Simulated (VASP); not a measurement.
# Fe (Im-3m) in VASP: further runs, part 2 of 2

VASP 6.6.1. Earlier steps stand in the parts before.

## Step 4: Single point, LDA

This run uses another cell than the first one, of 9.84 Å³/atom, 0.947 times its volume.

Input file INCAR:

```
  PREC = Accurate
  ENCUT = 600
  EDIFF = 1E-6
  ISMEAR = 1
  SIGMA = 0.3
  LREAL = False
  LASPH = True
  NELM = 120
  ALGO = Normal
  ISIF = 2
  LWAVE = False
  LCHARG = False
  GGA = CA
  NBANDS = 10
  GGA_COMPAT = False
```

Input file KPOINTS:

```
Automatic mesh
0
Gamma
  16 16 16
```

Input file POSCAR:

```
Fe
1.0
   -1.3498227879      1.3498227879      1.3498227879
    1.3498227879     -1.3498227879      1.3498227879
    1.3498227879      1.3498227879     -1.3498227879
Fe
1
Direct
    0.0000000000      0.0000000000      0.0000000000
```

Potentials or basis: VASP PAW LDA potentials, release 64 (Fe).

Run with:

```
$ cat potpaw_LDA.64/Fe/POTCAR > POTCAR
$ mpirun -np 1 vasp_std > vasp.out
```

OUTCAR:

```text
PREC = Accurate
   ENCUT = 600
   EDIFF = 1E-6
   ISMEAR = 1
   LREAL = False
   LASPH = True
   NELM = 120
   ISIF = 2
   GGA = CA

 ion  position               nearest neighbor table
   1  0.000  0.000  0.000-

  LATTYP: Found a body centered cubic cell.
 ALAT       =     2.6996455758

  Lattice vectors:

 A1 = (  -1.3498227879,   1.3498227879,   1.3498227879)
 A2 = (   1.3498227879,  -1.3498227879,   1.3498227879)
 A3 = (   1.3498227879,   1.3498227879,  -1.3498227879)

Analysis of symmetry for initial positions (statically):
=====================================================================
 Subroutine PRICEL returns:
 Original cell was already a primitive cell.

 Routine SETGRP: Setting up the symmetry group for a
 body centered cubic supercell.

 Subroutine GETGRP returns: Found 48 space group operations
 (whereof 48 operations were pure point group operations)
 out of a pool of 48 trial point group operations.

The static configuration has the point symmetry O_h .

Analysis of symmetry for dynamics (positions and initial velocities):
=====================================================================
 Subroutine PRICEL returns:
[... 156 lines left out ...]

 val. band max:        7.3310666590   @ k =   0.2500   0.2500   0.0625
 cond. band min:       7.3329606161   @ k =   0.3125   0.1875   0.0625
 fundamental gap:      0.0018939571
 Fermi energy:         7.3325553350

 k-point     1 :       0.0000    0.0000    0.0000
  band No.  band energies     occupation
      1      -1.8893      2.00000
      2       5.3666      2.00000
      3       5.3666      2.00000
      4       5.3666      2.00000
      5       7.2609      1.39159
      6       7.2609      1.39159
      7      33.6947      0.00000
      8      33.6947      0.00000
      9      33.6947      0.00000
     10      39.9500      0.00000
[... 287 lines left out ...]
 k-point    24 :       0.2500    0.1875    0.0000
  band No.  band energies     occupation
      1       2.5942      2.00000
      2       4.1805      2.00000
      3       4.7481      2.00000
      4       6.9640      2.07091
      5       7.6492     -0.05992
      6       9.4143     -0.00000
      7      21.3004      0.00000
      8      23.4781      0.00000
      9      29.9772      0.00000
     10      35.3753      0.00000

 [... further k-points ...]
[... 5 lines left out ...]
  --------------------------------------------------------------------------------------
  -------------------------------------------------------------------------------------
  Total       -0.0802366     -0.0802366     -0.0802366      0.0000000      0.0000000     -0.0000000
  in kB      -13.0675173    -13.0675173    -13.0675173      0.0000000      0.0000000     -0.0000000
  external PRESSURE =     -13.0675173 kB  Pullay stress =       0.0000000 kB

 VOLUME and BASIS-vectors are now :
 -----------------------------------------------------------------------------
  energy-cutoff  :      600.00
  volume of cell :        9.84
      direct lattice vectors                 reciprocal lattice vectors
    -1.349822788  1.349822788  1.349822788     0.000000000  0.370418995  0.370418995
     1.349822788 -1.349822788  1.349822788     0.370418995  0.000000000  0.370418995
     1.349822788  1.349822788 -1.349822788     0.370418995  0.370418995  0.000000000

 POSITION                                       TOTAL-FORCE (eV/Angst)
 -----------------------------------------------------------------------------------
      0.00000      0.00000      0.00000        -0.000000      0.000000     -0.000000
 -----------------------------------------------------------------------------------
    total drift:                                0.000000     -0.000000      0.000000

  FREE ENERGIE OF THE ION-ELECTRON SYSTEM (eV)
  ---------------------------------------------------
  free  energy   TOTEN  =        -8.9797133486 eV

  energy  without entropy=       -8.9711154499  energy(sigma->0) =       -8.97684738
```

OSZICAR:

```text
N       E                     dE             d eps       ncg     rms          rms(c)
DAV:   1     0.191994381413E+02    0.19199E+02   -0.47547E+03  3020   0.124E+03
DAV:   2    -0.980124187504E+01   -0.29001E+02   -0.27733E+02  2920   0.145E+02
DAV:   3    -0.104459130674E+02   -0.64467E+00   -0.63929E+00  3192   0.271E+01
DAV:   4    -0.104490512850E+02   -0.31382E-02   -0.31377E-02  3124   0.171E+00
DAV:   5    -0.104490750837E+02   -0.23799E-04   -0.23798E-04  3166   0.146E-01    0.131E+01
DAV:   6    -0.908781054493E+01    0.13613E+01   -0.10608E+01  3128   0.551E+01    0.170E+00
DAV:   7    -0.900268864017E+01    0.85122E-01   -0.46877E-01  3188   0.115E+01    0.106E+00
DAV:   8    -0.898383203353E+01    0.18857E-01   -0.13057E-02  4318   0.102E+00    0.370E-01
DAV:   9    -0.897969546393E+01    0.41366E-02   -0.18541E-03  3102   0.428E-01    0.456E-02
DAV:  10    -0.897971152549E+01   -0.16062E-04   -0.20535E-05  3886   0.378E-02    0.249E-02
DAV:  11    -0.897971333543E+01   -0.18099E-05   -0.38838E-07  1752   0.726E-03    0.165E-03
DAV:  12    -0.897971334864E+01   -0.13207E-07   -0.30761E-08  1530   0.245E-03
   1 F= -.89797133E+01 E0= -.89768474E+01  d E =-.859790E-02
```

Run time: 17 s. Hardware: 1 thread of AMD EPYC 9R45 (Zen 5), shared host; peak memory 0.1 GiB.

Results:

```yaml
Free_energy: -8.9797 eV
Pressure: -1.3 GPa
Band_gap_on_the_k_mesh: zero (band 4 reaches 8.50 eV, above the bottom of band 5 at 6.21 eV)
```

Levels at points of the mesh, in eV from the Fermi level:
| k point | band 1 | band 2 | band 3 | band 4 | band 5 | band 6 | band 7 | band 8 |
| --- | --- | --- | --- | --- | --- | --- | --- | --- |
| (0.00, 0.00, 0.00) | -9.22 | -1.97 | -1.97 | -1.97 | -0.07 | -0.07 | 26.36 | 26.36 |
| (0.50, 0.00, 0.00) | -5.32 | -3.40 | -0.08 | 0.21 | 0.58 | 1.52 | 9.25 | 19.61 |
| (0.50, 0.50, 0.50) | -5.14 | -5.14 | 1.17 | 1.17 | 1.17 | 11.08 | 11.08 | 11.08 |

Caveat: the run has no spin polarisation.

## Step 5: Single point, LDA

This run uses another cell than the first one, of 9.84 Å³/atom, 0.947 times its volume.

Input file INCAR:

```
SYSTEM = Fe
PREC = Accurate
ENCUT = 600
EDIFF = 1E-6
ISMEAR = 1
SIGMA = 1.0
LREAL = .False.
LASPH = .True.
NELM = 120
ALGO = Normal
ISIF = 2
LWAVE = .False.
LCHARG = .True.
LELF = .True.
LVHAR = .True.
NBANDS = 10
GGA_COMPAT = .False.
```

Input file KPOINTS:

```
Automatic mesh
0
Gamma
  16 16 16
  0 0 0
```

POSCAR is that of step 4.

Potentials or basis: VASP PAW LDA potentials, release 64 (Fe).

Run with:

```
$ cat potpaw_LDA.64/Fe/POTCAR > POTCAR
$ mpirun -np 1 vasp_std > vasp.out
```

OUTCAR:

```text
SYSTEM = Fe
   PREC = Accurate
   ENCUT = 600
   EDIFF = 1E-6
   ISMEAR = 1
   LREAL = .False.
   LASPH = .True.
   NELM = 120
   ISIF = 2

 ion  position               nearest neighbor table
   1  0.000  0.000  0.000-

  LATTYP: Found a body centered cubic cell.
 ALAT       =     2.6996455758

  Lattice vectors:

 A1 = (  -1.3498227879,   1.3498227879,   1.3498227879)
 A2 = (   1.3498227879,  -1.3498227879,   1.3498227879)
 A3 = (   1.3498227879,   1.3498227879,  -1.3498227879)

Analysis of symmetry for initial positions (statically):
=====================================================================
 Subroutine PRICEL returns:
 Original cell was already a primitive cell.

 Routine SETGRP: Setting up the symmetry group for a
 body centered cubic supercell.

 Subroutine GETGRP returns: Found 48 space group operations
 (whereof 48 operations were pure point group operations)
 out of a pool of 48 trial point group operations.

The static configuration has the point symmetry O_h .

Analysis of symmetry for dynamics (positions and initial velocities):
=====================================================================
 Subroutine PRICEL returns:
 Original cell was already a primitive cell.

 Routine SETGRP: Setting up the symmetry group for a
 body centered cubic supercell.

 Subroutine GETGRP returns: Found 48 space group operations
 (whereof 48 operations were pure point group operations)
 out of a pool of 48 trial point group operations.

The dynamic configuration has the point symmetry O_h .

 Subroutine INISYM returns: Found 48 space group operations
 (whereof 48 operations are pure point group operations),
 and found     1 'primitive' translations

----------------------------------------------------------------------------------------

                                     Primitive cell
[... 105 lines left out ...]
   EFERMI_NEDOS =   21; number of points for ismear=-14 and -15
   IALGO  =     38    algorithm
   IMIX   =      4    mixing-type and parameters
     AMIX     =   0.40;   BMIX     =  1.00
     AMIX_MAG =   1.60;   BMIX_MAG =  1.00
  volume/ion in A,a.u.               =       9.84        66.39
  Fermi-wavevector in a.u.,A,eV,Ry     =   1.528064  2.887621 31.769306  2.334978
  Thomas-Fermi vector in A             =   2.635874
   LORBIT       =      0    0 simple, 1 ext, 2 COOP (PROOUT), +10 PAW based schemes
   GGA     = CA    functional components
   LHFCALC =     F    Hartree Fock is set to
   AEXX    =    0.0000 exact exchange contribution
   IVDW    =     0    specifies the selected vdW correction
   LEPSILON=     F    determine dielectric tensor
   LRPA    =     F    only Hartree local field effects (RPA)
 non-spin polarized calculation
 Methfessel and Paxton  Order N= 1 SIGMA  =   1.00
  energy-cutoff  :      600.00
  volume of cell :        9.84
 maximum number of plane-waves:       370
   NGX =  9   NGY =  9   NGZ =  9

 number of electron       8.0000004 magnetization

 Free energy of the ion-electron system (eV)
  ---------------------------------------------------
  ext. energy  EPLUGINS =         0.00000000
  ---------------------------------------------------
  free energy    TOTEN  =        -9.07934212 eV

  energy without entropy =       -8.83858476  energy(sigma->0) =       -8.99908966

 E-fermi :   7.3320     XC(G=0): -14.2748

 val. band max:        7.3319870780   @ k =   0.3750   0.2500   0.0000
 cond. band min:       7.3395656033   @ k =   0.1250   0.1250   0.0625
 fundamental gap:      0.0075785253
 Fermi energy:         7.3320472726

 k-point     1 :       0.0000    0.0000    0.0000
  band No.  band energies     occupation
      1      -1.8872      2.00000
      2       5.3843      2.01886
      3       5.3843      2.01886
      4       5.3843      2.01886
      5       7.2933      1.06557
      6       7.2933      1.06557
      7      33.6924      0.00000
      8      33.6924      0.00000
      9      33.6924      0.00000
     10      39.9594      0.00000
[... 287 lines left out ...]
 k-point    24 :       0.2500    0.1875    0.0000
  band No.  band energies     occupation
      1       2.6027      2.00000
      2       4.1972      2.00009
      3       4.7621      2.00168
      4       6.9915      1.54107
      5       7.6798      0.44906
      6       9.4339     -0.01135
      7      21.3118     -0.00000
      8      23.4859     -0.00000
      9      29.9820      0.00000
     10      35.3787      0.00000

 [... further k-points ...]
[... 5 lines left out ...]
  --------------------------------------------------------------------------------------
  -------------------------------------------------------------------------------------
  Total        0.1418855      0.1418855      0.1418855      0.0000000      0.0000000     -0.0000000
  in kB       23.1077914     23.1077914     23.1077914      0.0000000      0.0000000     -0.0000000
  external PRESSURE =      23.1077914 kB  Pullay stress =       0.0000000 kB

 VOLUME and BASIS-vectors are now :
 -----------------------------------------------------------------------------
  energy-cutoff  :      600.00
  volume of cell :        9.84
      direct lattice vectors                 reciprocal lattice vectors
    -1.349822788  1.349822788  1.349822788     0.000000000  0.370418995  0.370418995
     1.349822788 -1.349822788  1.349822788     0.370418995  0.000000000  0.370418995
     1.349822788  1.349822788 -1.349822788     0.370418995  0.370418995  0.000000000

 POSITION                                       TOTAL-FORCE (eV/Angst)
 -----------------------------------------------------------------------------------
      0.00000      0.00000      0.00000         0.000000      0.000000     -0.000000
 -----------------------------------------------------------------------------------
    total drift:                                0.000000     -0.000000      0.000000

  FREE ENERGIE OF THE ION-ELECTRON SYSTEM (eV)
  ---------------------------------------------------
  free  energy   TOTEN  =        -9.0793421183 eV

  energy  without entropy=       -8.8385847559  energy(sigma->0) =       -8.99908966
```

OSZICAR:

```text
N       E                     dE             d eps       ncg     rms          rms(c)
DAV:   1     0.191996216249E+02    0.19200E+02   -0.47547E+03  3020   0.124E+03
DAV:   2    -0.987752580708E+01   -0.29077E+02   -0.27689E+02  2920   0.145E+02
DAV:   3    -0.105152409122E+02   -0.63772E+00   -0.63163E+00  3192   0.270E+01
DAV:   4    -0.105183334448E+02   -0.30925E-02   -0.30920E-02  3124   0.170E+00
DAV:   5    -0.105183568273E+02   -0.23382E-04   -0.23381E-04  3166   0.145E-01    0.132E+01
DAV:   6    -0.918517164933E+01    0.13332E+01   -0.10310E+01  3128   0.543E+01    0.184E+00
DAV:   7    -0.910243773334E+01    0.82734E-01   -0.44128E-01  3188   0.113E+01    0.117E+00
DAV:   8    -0.908299153751E+01    0.19446E-01   -0.13338E-02  4330   0.103E+00    0.385E-01
DAV:   9    -0.907932140972E+01    0.36701E-02   -0.16324E-03  3062   0.422E-01    0.482E-02
DAV:  10    -0.907934108192E+01   -0.19672E-04   -0.12664E-05  3296   0.328E-02    0.195E-02
DAV:  11    -0.907934210816E+01   -0.10262E-05   -0.21987E-07  1678   0.523E-03    0.159E-03
DAV:  12    -0.907934211833E+01   -0.10172E-07   -0.35104E-08  1532   0.280E-03
   1 F= -.90793421E+01 E0= -.89990897E+01  d E =-.240757E+00
```

It took 17 s on 1 thread of AMD EPYC 9R45 (Zen 5), shared host; peak memory 0.1 GiB.

Results:

```
Free energy            : -9.0793 eV
Pressure               : 2.3 GPa
Band gap on the k mesh : zero (band 4 reaches 8.52 eV, above the bottom of band 5 at 6.23 eV)
```

Levels at points of the mesh, in eV from the Fermi level:
```
           k point  band 1  band 2  band 3  band 4  band 5  band 6  band 7  band 8  band 9
(0.00, 0.00, 0.00)   -9.22   -1.95   -1.95   -1.95   -0.04   -0.04   26.36   26.36   26.36
(0.50, 0.00, 0.00)   -5.30   -3.38   -0.05    0.24    0.58    1.55    9.27   19.61   22.70
(0.50, 0.50, 0.50)   -5.12   -5.12    1.19    1.19    1.19   11.08   11.08   11.08   17.73
```

Caveat: the run has no spin polarisation.

## Step 6: Summary

| potentials or basis | spin | cell | smearing | second run | gap on the mesh (eV) | pressure (GPa) |
| --- | --- | --- | --- | --- | --- | --- |
| VASP PAW LDA potentials, release 64 (Fe_sv) | collinear, ferromagnetic start | a = 2.381 Å, angles 109.5°, 1 atom | fermi-dirac 0.2 eV | valence_matched | none | -4.8 |
| VASP PAW LDA potentials, release 64 (Fe) | off | a = 2.338 Å, angles 109.5°, 1 atom | methfessel-paxton 0.2 eV | - | none | -1.5 |
| VASP PAW LDA potentials, release 64 (Fe) | off | a = 2.338 Å, angles 109.5°, 1 atom | methfessel-paxton 0.3 eV | - | none | -1.3 |
| VASP PAW LDA potentials, release 64 (Fe) | off | a = 2.338 Å, angles 109.5°, 1 atom | methfessel-paxton 1 eV | - | none | 2.3 |

Alike in all rows: task single point; level LDA; k mesh 16 × 16 × 16; cutoff (eV) 600.

Total energies depend on the potentials used, so only differences within one code and one set of settings carry meaning.
